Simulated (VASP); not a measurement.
Wanted: the native input for a VASP 6.6.1 run.

- Task: single point
- Functional: PBEsol
- Potentials or basis: VASP PAW PBE potentials, release 64 (Cd, Te)
- Cutoff: 500 eV
- k mesh: 8 × 8 × 8
- Occupations: gaussian, width 0.05 eV
- Spin: no spin polarisation
- Dipole correction: no
- Further INCAR settings: ALGO = Normal; EDIFF = 1e-06; NBANDS = 16

The structure of CdTe lies in POSCAR:

```
CdTe
1.0
    0.0000000000      3.2178757591      3.2178757591
    3.2178757591      0.0000000000      3.2178757591
    3.2178757591      3.2178757591      0.0000000000
Cd Te
1 1
Direct
   -0.0081360755      0.0081360755     -0.0081360755
    0.7571677805      0.7428322195      0.7571677805
```

This cell differs from its parent crystal: atoms displaced along a vibrational mode, the cell strained.

The input as run:

INCAR

```
SYSTEM = CdTe
ALGO = Normal ; EDIFF = 1E-6
ENCUT = 500 ; GGA = PS
GGA_COMPAT = .False. ; ISIF = 2
ISMEAR = 0 ; LASPH = .True.
LCHARG = .False. ; LREAL = .False.
LWAVE = .False. ; NBANDS = 16
NELM = 120 ; PREC = Accurate
SIGMA = 0.05
```

KPOINTS

```
k-points
0
Gamma
  8 8 8
  0 0 0
```

Potentials or basis: VASP PAW PBE potentials, release 64 (Cd, Te).

Command:

```sh
$ cat potpaw_PBE.64/Cd/POTCAR potpaw_PBE.64/Te/POTCAR > POTCAR
$ mpirun -np 1 vasp_std > vasp.out
```

Results of the run:

```
Pressure               : 1.4 GPa
Largest force          : 0.478 eV/Å
Band gap on the k mesh : 0.67 eV
```

Caveat: the cell differs from its parent crystal (atoms displaced along a vibrational mode, the cell strained); the PAW data sets were made with another functional, which shifts forces and pressure a little; spin-orbit coupling is left out, which moves the levels of the heavy elements.

Run time: 32 s on 1 thread of Intel(R) Xeon(R) 6975P-C (Granite Rapids) (shared host), peak memory 0.27 GiB.
